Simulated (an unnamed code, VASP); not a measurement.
**Two plane-wave programs on CoOF6**

```
Co O F
1.0
     5.28271    0.00000    0.00000
    -2.64135    4.57496    0.00000
    -2.64135    1.52499    4.50438
Co O F
1 1 6
Direct
  0.00000 0.00000 0.00000
  0.50000 0.50000 0.50000
  0.16800 0.24900 0.25200
  0.75100 0.66700 0.25200
  0.33300 0.83200 0.25200
  0.83200 0.75100 0.74800
  0.24900 0.33300 0.74800
  0.66700 0.16800 0.74800
```

Alike in both runs: task single point; functional r2SCAN; k mesh 4 × 4 × 4; occupations gaussian, width 0.0118 eV; no spin polarisation.

|  | VASP | unnamed code |
| --- | --- | --- |
| version | VASP 6.6.1 | unnamed code |
| potentials or method | VASP PAW PBE potentials, release 64 (Co, O, F) | PAW plane waves |
| plane-wave cutoff (eV) | 520 | 500 |
| valence electrons in the cell | 57 | 65 |

```tsv
	VASP	unnamed code	unnamed code less VASP
gap on the k mesh at the Fermi level (eV)	none	none	-
pressure (GPa)	-14.1	-14.1	+0.06
traceless stress, the component that is largest in VASP (GPa)	-0.96	-0.95	+0.015
rms of the force components (eV/Å)	0.645	0.714	+0.0696
```

VASP's potentials were made for PBE, not for r2SCAN. Atom by atom the forces differ by 0.070 eV/Å (rms over components). A gap of «none» marks a metal or a gap that the smearing closes. With one functional, cell and mesh, what is left measures potentials, basis and numerics. VASP's potentials hold 57 valence electrons a cell and the unnamed code's 65, so a difference there can come from the potentials and not from the codes. The unnamed code's warnings: structure snapped to symmetry.

The k mesh is coarse, so the values compare programs but aren't converged.
